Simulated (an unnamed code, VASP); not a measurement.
**One calculation of Ge2Sb2Te5, two programs**

Contents of INCAR:

```
SYSTEM = Ge2Sb2Te5
ALGO     = Normal         ! electronic algorithm
EDIFF    = 1E-6           ! SCF threshold, eV
EDIFFG   = -0.005         ! ionic threshold
ENCUT    = 600            ! plane-wave cutoff, eV
GGA      = PS             ! functional
IBRION   = 2              ! ionic algorithm
ISIF     = 3              ! what is computed and relaxed
ISMEAR   = 0              ! smearing method
LASPH    = .TRUE.         ! aspherical terms in the spheres
LCHARG   = .FALSE.        ! write CHGCAR
LREAL    = .FALSE.        ! projectors in reciprocal space
LWAVE    = .FALSE.        ! write WAVECAR
NELM     = 80             ! most SCF steps
NSW      = 100            ! ionic steps
PREC     = Accurate       ! precision mode
SIGMA    = 0.03           ! smearing width, eV
```

File KPOINTS:

```
k-points
0
G
  10 10 2
  0 0 0
```

File POSCAR:

```
Ge2Sb2Te5
1.0
    4.2200000000      0.0000000000      0.0000000000
   -2.1100000000      3.6546272040      0.0000000000
    0.0000000000      0.0000000000     17.2000000000
Te Ge Sb
5 2 2
Direct
    0.0000000000      0.0000000000      0.0000000000
    0.6666666667      0.3333333333      0.2100290698
    0.3333333333      0.6666666667      0.4200581395
    0.6666666667      0.3333333333      0.5799418605
    0.3333333333      0.6666666667      0.7899709302
    0.3333333333      0.6666666667      0.1050145349
    0.6666666667      0.3333333333      0.8949854651
    0.0000000000      0.0000000000      0.3150436047
    0.0000000000      0.0000000000      0.6849563953
```

Input for the unnamed code:

```yaml
crystal:
  lattice:
    - [4.22, 0.0, 0.0]
    - [-2.11, 3.654627204, 0.0]
    - [0.0, 0.0, 17.2]
  atoms:
    - { symbol: Te, position: [0.0, 0.0, 0.0] }
    - { symbol: Ge, position: [0.3333333333, 0.6666666667, 0.1050145349] }
    - { symbol: Te, position: [0.6666666667, 0.3333333333, 0.2100290698] }
    - { symbol: Sb, position: [0.0, 0.0, 0.3150436047] }
    - { symbol: Te, position: [0.3333333333, 0.6666666667, 0.4200581395] }
    - { symbol: Te, position: [0.6666666667, 0.3333333333, 0.5799418605] }
    - { symbol: Sb, position: [0.0, 0.0, 0.6849563953] }
    - { symbol: Te, position: [0.3333333333, 0.6666666667, 0.7899709302] }
    - { symbol: Ge, position: [0.6666666667, 0.3333333333, 0.8949854651] }
scf:
  occupations: { method: gaussian, width: 0.03 }
output:
  forces: true
  stress: true
  eigenvalues: true
hamiltonian:
  xc: pbesol
kpoints:
  mp_grid: { grid: [10, 10, 2] }
relax:
  f_tol: 0.005
  max_steps: 80
  cell: { stress_tol: 0.05 }
```

Alike in both runs: task relaxation of cell and atoms; functional PBEsol; k mesh 10 × 10 × 2; occupations gaussian, width 0.03 eV; no spin polarisation.

|  | VASP | unnamed code |
| --- | --- | --- |
| version | VASP 6.6.1 | unnamed code |
| potentials or method | VASP PAW PBE potentials, release 64 (Te, Ge_d, Sb) | scalar-relativistic, plane waves, PAW |
| plane-wave cutoff (eV) | 600 | 420 |
| valence electrons in the cell | 68 | 138 |

VASP gave:

* gap on the k mesh at the Fermi level, each at its own relaxed structure (eV): 0.12
* relaxed volume (Å³/atom): 28.96

Question: Which values does the unnamed code return?

Answer: gap on the k mesh at the Fermi level, each at its own relaxed structure (eV): 0.15; relaxed volume (Å³/atom): 28.95.

VASP's potentials were made for PBE, not for PBEsol. VASP's potentials hold 68 valence electrons a cell and the unnamed code's 138, so a difference there can come from the potentials and not from the codes.

Spin-orbit coupling is off throughout.

Time and hardware:

- unnamed code: 63 s of wall time on 4 threads of an Arm Neoverse V2, started by `dft run input.yaml --threads 4 --pin off --max-ram 8192MiB --backend cpu --events-out ev --progress --plain --runs-dir out`.

Each run was timed once on a host shared with other jobs, which can slow it. The unnamed code's time covers its whole relaxation, of 6 steps. The unnamed code was a development build.
